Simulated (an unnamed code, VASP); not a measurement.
Rh: VASP beside the unnamed code

File POSCAR:

```
Rh
1.0
    2.6903684778      0.0000000000      0.0000000000
   -1.3451842389      2.3299274473      0.0000000000
    0.0000000000      0.0000000000      8.7794785977
Rh
4
Direct
    0.0000000000      1.0000000000      0.0000000000
    0.0000000000      1.0000000000      0.5000000000
    0.3333333333      0.6666666667      0.2500000000
    0.6666666667      0.3333333333      0.7500000000
```

The input INCAR.step1:

```
SYSTEM = Rh
PREC = Accurate
ENCUT = 520
ISMEAR = -1
SIGMA = 0.1
LREAL = .False.
LASPH = .True.
NELM = 80
NBANDS = 38
GGA = PE
ALGO = Normal
EDIFF = 1E-4
LWAVE = .True.
LCHARG = .False.
```

The input INCAR.step2:

```
SYSTEM = Rh
PREC = Accurate
ENCUT = 520
EDIFF = 1E-6
ISMEAR = -1
SIGMA = 0.1
LREAL = .False.
LASPH = .True.
NELM = 80
ALGO = Normal
ISIF = 2
LWAVE = .False.
LCHARG = .False.
METAGGA = R2SCAN
LMIXTAU = .True.
NBANDS = 38
ISTART = 1
```

The input KPOINTS:

```
regular mesh
0
Gamma
  15 15 4
  0 0 0
```

Input for the unnamed code:

```yaml
crystal:
  lattice:
    - [2.6903684778, 0.0, 0.0]
    - [-1.3451842389, 2.3299274473, 0.0]
    - [0.0, 0.0, 8.7794785977]
  atoms:
    - { symbol: Rh, position: [0.0, 1.0, 0.0] }
    - { symbol: Rh, position: [0.0, 1.0, 0.5] }
    - { symbol: Rh, position: [0.3333333333, 0.6666666667, 0.25] }
    - { symbol: Rh, position: [0.6666666667, 0.3333333333, 0.75] }
hamiltonian:
  xc: r2scan
  pseudopotentials:
    kind: paw
    paw:
      Rh: "pseudopotentials/Rh.paw"
basis:
  ecutwfc: 500
  fft_grid_basis: typed
kpoints:
  mp_grid: { grid: [15, 15, 4], shift: [0, 0, 0] }
magnetization:
  spin_polarized: false
scf:
  occupations: { method: fermi_dirac, width: 0.1 }
  lower_state_search: "off"
output:
  stress: true
```

Alike in both runs: task single point; functional r2SCAN; k mesh 15 × 15 × 4; occupations fermi-dirac, width 0.1 eV; no spin polarisation.

```csv
,VASP,unnamed code
version,VASP 6.6.1,unnamed code
potentials or method,"VASP PAW PBE potentials, release 64 (Rh_pv)","plane waves (500 eV) with PAW, scalar-relativistic"
plane-wave cutoff (eV),520,500
valence electrons in the cell,60,68
```

The unnamed code gave:

| Item | Value |
| --- | --- |
| pressure (GPa) | 0.0 |

Question: What did VASP give for the same quantities?

Answer: Pressure (GPa): 1.2.

VASP's potentials were made for PBE, not for r2SCAN. VASP's potentials hold 60 valence electrons a cell and the unnamed code's 68, so a difference there can come from the potentials and not from the codes.

Run times:

- unnamed code: 19 s of wall time on 1 thread of an Intel Xeon Platinum 8259CL (Skylake/Cascade Lake), started by `dft run input.yaml --threads 1 --pin off --max-ram 3584MiB --backend cpu --events-out ev --progress --plain --runs-dir out`.

Each run was timed once on a shared host, so it is rough. A time includes anything else that the run computed. The unnamed code was a development build.
